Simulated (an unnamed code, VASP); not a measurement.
WS2 in VASP and in the unnamed code

```xyz
6
Lattice="3.1800 0.0000 0.0000 -1.5900 2.7540 0.0000 0.0000 0.0000 12.5000" Properties=species:S:1:pos:R:3 pbc="T T T"
W     1.5900    0.9180    9.3750
W     0.0000    1.8360    3.1250
S     1.5900    0.9180    4.6875
S     0.0000    1.8360   10.9375
S     1.5900    0.9180    1.5625
S     0.0000    1.8360    7.8125
```

Alike in both runs: functional PBE; k mesh 10 × 10 × 3; occupations fermi-dirac, width 0.05 eV; no spin polarisation; Hubbard terms W d U = 5.0 eV.

|  | VASP | unnamed code |
| --- | --- | --- |
| version | VASP 6.6.1 | unnamed code |
| potentials or method | VASP PAW PBE potentials, release 64 (W_sv, S) | unnamed-code PAW |
| plane-wave cutoff (eV) | 520 | 420 |
| valence electrons in the cell | 52 | 52 |
| task | single point | band structure |

```csv
,VASP,unnamed code,unnamed code less VASP
gap on the k mesh at the Fermi level (eV),1.16,1.26,+0.101
least direct gap on the mesh (eV),2.01,1.81,-0.204
pressure (GPa),6.4,2.7,-3.68
"traceless stress, the component that is largest in VASP (GPa)",1.49,0.97,-0.518
rms of the force components (eV/Å),0.288,0.074,-0.2138
```

The programs project onto different local orbitals, so the same U acts differently, and such runs can settle in different states. Atom by atom the forces differ by 0.214 eV/Å (rms over components).

Neither program's run includes spin-orbit coupling. Noted on the unnamed code's run: the k mesh misses the band edges, so the gap on the mesh is wider than the one along the path.

How long it took:

|  | VASP | unnamed code |
| --- | --- | --- |
| wall time | not given | 12 s |
| run on | 1 core | 2 threads |
| processor | virtual AMD Turin | Arm Neoverse V2 |
| launch command | `mpirun -np 1 vasp_std > vasp.out` | `dft run input.yaml --threads 2 --pin off --max-ram 5632MiB --backend cpu --events-out ev --progress --plain --runs-dir out` |

Each time is that of a single run on a host shared with other jobs, which can slow it. A run may also have computed things that aren't shown. The unnamed code was a development build.
